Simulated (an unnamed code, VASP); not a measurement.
**SnO in VASP and in the unnamed code**

```
Sn O
1.0
     3.93973    0.00000    0.00000
     0.00000    3.37629    0.00000
     0.00000    0.00000   22.82681
Sn O
4 4
Direct
  0.12895 0.25000 0.31382
  0.62895 0.75000 0.19714
  0.29561 0.91667 0.59916
  0.79561 0.41667 0.48248
  0.43105 0.75000 0.28463
  0.93105 0.25000 0.22632
  0.99351 0.41667 0.56997
  0.49351 0.91667 0.51166
```

Alike in both runs: task single point; functional PBE; dispersion D3(BJ); k mesh 7 × 8 × 1; occupations gaussian, width 0.05 eV; no spin polarisation.

|  | VASP | unnamed code |
| --- | --- | --- |
| version | VASP 6.6.1 | unnamed code |
| potentials or method | VASP PAW PBE potentials, release 64 (Sn_d, O), cutoff 520 eV | scalar-relativistic, plane waves, PAW |
| valence electrons in the cell | 80 | 80 |

The unnamed code gave:

| Quantity | Value |
| --- | --- |
| gap on the k mesh at the Fermi level (eV) | 2.04 |
| least direct gap on the mesh (eV) | 2.08 |
| rms of the force components (eV/Å) | 0.022 |

Question: Estimate VASP's values.

Answer: gap on the k mesh at the Fermi level (eV): 2.03; least direct gap on the mesh (eV): 2.07; rms of the force components (eV/Å): 0.037.

Cost of the runs:

|  | VASP | unnamed code |
| --- | --- | --- |
| wall time | not given | 22 s |
| run on | 1 core | 2 threads |
| processor | AMD EPYC 9R45 (Zen 5) | Arm Neoverse V2 |
| launch command | `mpirun -np 1 vasp_std > vasp.out` | `dft run input.yaml --threads 2 --pin off --max-ram 6144MiB --backend cpu --events-out ev --progress --plain --runs-dir out` |

Each run was timed once on a shared host, so it is rough. A time includes anything else that the run computed. The unnamed code was a development build.
